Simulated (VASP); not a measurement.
# Cs (Fd-3m) in VASP: single point with PBE

Aim: the single point of Cs with PBE.

Everything below comes from runs of VASP 6.6.1. Logs are shortened: lines on timing, memory, paths and dates and some standing lists are left out, and cuts for length are marked.

## (1) The cell of the first run

It takes space group Fd-3m (No. 227, cubic). Conventional cell: a = 11.618 Å, b = 11.618 Å, c = 11.618 Å, α = 90.00°, β = 90.00°, γ = 90.00°.

This isn't the form of Cs at room conditions, which is bcc.

## (2) Single point, PBE (196.04 Å³/atom)

The input, INCAR:

```
SYSTEM = Cs
PREC = Accurate
ENCUT = 520
EDIFF = 1E-6
ISMEAR = -1
SIGMA = 0.05
LREAL = .False.
LASPH = .True.
NELM = 60
ALGO = Normal
ISIF = 2
LWAVE = .False.
LCHARG = .False.
GGA = PE
NBANDS = 16
```

The input, KPOINTS:

```
Automatic mesh
0
Gamma
  11 11 11
  0 0 0
```

The input, POSCAR:

```
Cs
1.0
    0.0000000000      5.8091838759      5.8091838759
    5.8091838759      0.0000000000      5.8091838759
    5.8091838759      5.8091838759      0.0000000000
Cs
2
Direct
    0.0000000000      0.0000000000      0.0000000000
    0.2500000000      0.2500000000      0.2500000000
```

Potentials or basis: VASP PAW PBE potentials, release 64 (Cs_sv).

On the command line:

```sh
cat potpaw_PBE.64/Cs_sv/POTCAR > POTCAR
mpirun -np 1 vasp_std > vasp.out
```

OUTCAR:

```text
SYSTEM = Cs
   PREC = Accurate
   ENCUT = 520
   EDIFF = 1E-6
   ISMEAR = -1
   LREAL = .False.
   LASPH = .True.
   NELM = 60
   ISIF = 2
   GGA = PE

 ion  position               nearest neighbor table
   1  0.000  0.000  0.000-
   2  0.250  0.250  0.250-

  LATTYP: Found a face centered cubic cell.
 ALAT       =    11.6183677518

  Lattice vectors:

 A1 = (   0.0000000000,   5.8091838759,   5.8091838759)
 A2 = (   5.8091838759,   0.0000000000,   5.8091838759)
 A3 = (   5.8091838759,   5.8091838759,   0.0000000000)

Analysis of symmetry for initial positions (statically):
=====================================================================
 Subroutine PRICEL returns:
 Original cell was already a primitive cell.

 Routine SETGRP: Setting up the symmetry group for a
 face centered cubic supercell.

 Subroutine GETGRP returns: Found 48 space group operations
 (whereof 24 operations were pure point group operations)
 out of a pool of 48 trial point group operations.

The static configuration has the point symmetry T_d .
 The point group associated with its full space group is O_h .

Analysis of symmetry for dynamics (positions and initial velocities):
=====================================================================
 Subroutine PRICEL returns:
 Original cell was already a primitive cell.

 Routine SETGRP: Setting up the symmetry group for a
 face centered cubic supercell.

 Subroutine GETGRP returns: Found 48 space group operations
 (whereof 24 operations were pure point group operations)
 out of a pool of 48 trial point group operations.

The dynamic configuration has the point symmetry T_d .
 The point group associated with its full space group is O_h .

 Subroutine INISYM returns: Found 48 space group operations
 (whereof 24 operations are pure point group operations),
 and found     1 'primitive' translations

----------------------------------------------------------------------------------------

                                     Primitive cell

  volume of cell :     392.0806

  direct lattice vectors                    reciprocal lattice vectors
     0.000000000  5.809183876  5.809183876    -0.086070610  0.086070610  0.086070610
     5.809183876  0.000000000  5.809183876     0.086070610 -0.086070610  0.086070610
     5.809183876  5.809183876  0.000000000     0.086070610  0.086070610 -0.086070610

[... 80 lines left out ...]
   LASPH  =      T    aspherical Exc in radial PAW
   ENCUT  =  520.0 eV  38.22 Ry    6.18 a.u.  15.28 15.28 15.28*2*pi/ulx,y,z
   NELM   =     60;   NELMIN=  2; NELMDL= -5     # of ELM steps
   EDIFF  = 0.1E-05   stopping-criterion for ELM
   LREAL  =      F    real-space projection
   EDIFFG = 0.1E-04   stopping-criterion for IOM
   NSW    =      0    number of steps for IOM
   IBRION =     -1    ionic relax: 0-MD 1-quasi-New 2-CG
   NFREE  =      0    steps in history (QN), initial steepest desc. (CG)
   ISIF   =      2    stress and relaxation
   ISYM   =      2    0-nonsym 1-usesym 2-fastsym
   POTIM  = 0.5000    time-step for ionic-motion
   TEBEG  =    0.0;   TEEND  =   0.0 temperature during run
   PSTRESS=    0.0 pullay stress
   NELECT =      18.0000    total number of electrons
   NUPDOWN=      -1.0000    fix difference up-down
   EMIN   =  10.00;   EMAX   =-10.00  energy-range for DOS
   EFERMI =   0.00;   METHOD = LEGACY
   ISMEAR =    -1;   SIGMA  =   0.05  broadening in eV -4-tet -1-fermi 0-gaus
   EFERMI_NEDOS =   21; number of points for ismear=-14 and -15
   IALGO  =     38    algorithm
   IMIX   =      4    mixing-type and parameters
     AMIX     =   0.40;   BMIX     =  1.00
     AMIX_MAG =   1.60;   BMIX_MAG =  1.00
  volume/ion in A,a.u.               =     196.04      1322.95
  Fermi-wavevector in a.u.,A,eV,Ry     =   0.586193  1.107744  4.675263  0.343622
  Thomas-Fermi vector in A             =   1.632579
   LORBIT       =      0    0 simple, 1 ext, 2 COOP (PROOUT), +10 PAW based schemes
   GGA     = PE    functional components
   LHFCALC =     F    Hartree Fock is set to
   AEXX    =    0.0000 exact exchange contribution
   IVDW    =     0    specifies the selected vdW correction
   LEPSILON=     F    determine dielectric tensor
   LRPA    =     F    only Hartree local field effects (RPA)
 non-spin polarized calculation
  energy-cutoff  :      520.00
  volume of cell :      392.08
 maximum number of plane-waves:     10600
 NGX is ok and might be reduce to    64
   NGX = 31   NGY = 31   NGZ = 31

 number of electron      18.0000001 magnetization

 Free energy of the ion-electron system (eV)
  ---------------------------------------------------
  ext. energy  EPLUGINS =         0.00000000
  ---------------------------------------------------
  free energy    TOTEN  =        -1.20366821 eV

  energy without entropy =       -1.19195680  energy(sigma->0) =       -1.19781250

 E-fermi :  -0.4820     XC(G=0):  -4.1135

 val. band max:       -0.4956301593   @ k =  -0.4545   0.4545   0.0000
 cond. band min:      -0.4738263365   @ k =  -0.4545   0.4545   0.0000
 fundamental gap:      0.0218038227
 Fermi energy:        -0.4820375262

 k-point     1 :       0.0000    0.0000    0.0000
  band No.  band energies     occupation
      1     -24.8143      2.00000
      2     -24.8020      2.00000
      3     -11.6468      2.00000
      4     -11.6468      2.00000
      5     -11.6468      2.00000
      6     -11.5675      2.00000
[... 433 lines left out ...]
      3     -11.6562      2.00000
      4     -11.6514      2.00000
      5     -11.6403      2.00000
      6     -11.5748      2.00000
[... 8 lines left out ...]
     15       1.0730      0.00000
     16       1.2819      0.00000

 [... further k-points ...]

------------------------ aborting loop because EDIFF is reached ----------------------------------------

  FORCE on cell =-STRESS in cart. coord.  units (eV):
  Direction    XX          YY          ZZ          XY          YZ          ZX
  --------------------------------------------------------------------------------------
  -------------------------------------------------------------------------------------
  Total       -0.0680061     -0.0680061     -0.0680061      0.0000000     -0.0000000      0.0000000
  in kB       -0.2778963     -0.2778963     -0.2778963      0.0000000     -0.0000000      0.0000000
  external PRESSURE =      -0.2778963 kB  Pullay stress =       0.0000000 kB

 VOLUME and BASIS-vectors are now :
 -----------------------------------------------------------------------------
  energy-cutoff  :      520.00
  volume of cell :      392.08
      direct lattice vectors                 reciprocal lattice vectors
     0.000000000  5.809183876  5.809183876    -0.086070610  0.086070610  0.086070610
     5.809183876  0.000000000  5.809183876     0.086070610 -0.086070610  0.086070610
     5.809183876  5.809183876  0.000000000     0.086070610  0.086070610 -0.086070610

 POSITION                                       TOTAL-FORCE (eV/Angst)
 -----------------------------------------------------------------------------------
      0.00000      0.00000      0.00000        -0.000000      0.000000     -0.000000
      2.90459      2.90459      2.90459         0.000000     -0.000000      0.000000
 -----------------------------------------------------------------------------------
    total drift:                               -0.000000     -0.000000     -0.000000

  FREE ENERGIE OF THE ION-ELECTRON SYSTEM (eV)
  ---------------------------------------------------
  free  energy   TOTEN  =        -1.2036682088 eV

  energy  without entropy=       -1.1919567985  energy(sigma->0) =       -1.19781250
```

OSZICAR:

```text
N       E                     dE             d eps       ncg     rms          rms(c)
DAV:   1     0.140993471684E+03    0.14099E+03   -0.51927E+03  1792   0.763E+02
DAV:   2     0.234003244322E+02   -0.11759E+03   -0.11288E+03  2936   0.138E+02
DAV:   3    -0.414490533256E+00   -0.23815E+02   -0.23740E+02  2296   0.640E+01
DAV:   4    -0.119425400920E+01   -0.77976E+00   -0.77960E+00  2512   0.138E+01
DAV:   5    -0.120067193422E+01   -0.64179E-02   -0.64177E-02  2392   0.130E+00    0.130E-01
DAV:   6    -0.120180055042E+01   -0.11286E-02   -0.25766E-03  2536   0.235E-01    0.876E-02
DAV:   7    -0.120335875586E+01   -0.15582E-02   -0.35026E-03  2384   0.222E-01    0.348E-02
DAV:   8    -0.120363184813E+01   -0.27309E-03   -0.38214E-04  2496   0.673E-02    0.111E-02
DAV:   9    -0.120365873007E+01   -0.26882E-04   -0.45487E-05  2392   0.254E-02    0.516E-03
DAV:  10    -0.120366581068E+01   -0.70806E-05   -0.14798E-05  1968   0.887E-03    0.197E-03
DAV:  11    -0.120366710765E+01   -0.12970E-05   -0.54834E-06  1832   0.779E-03    0.220E-03
DAV:  12    -0.120366820231E+01   -0.10947E-05   -0.49308E-07  2072   0.311E-03    0.383E-04
DAV:  13    -0.120366820876E+01   -0.64447E-08   -0.62031E-08  1504   0.128E-03
   1 F= -.12036682E+01 E0= -.11978125E+01  d E =-.117114E-01
```

It took 12 min on 1 thread of Intel Xeon 8259CL, shared host; peak memory 0.73 GiB.

Results:

```yaml
Free_energy: -1.2037 eV
Pressure: 0.0 GPa
```

Caveat: spin-orbit coupling is left out, which moves the levels of the heavy elements.
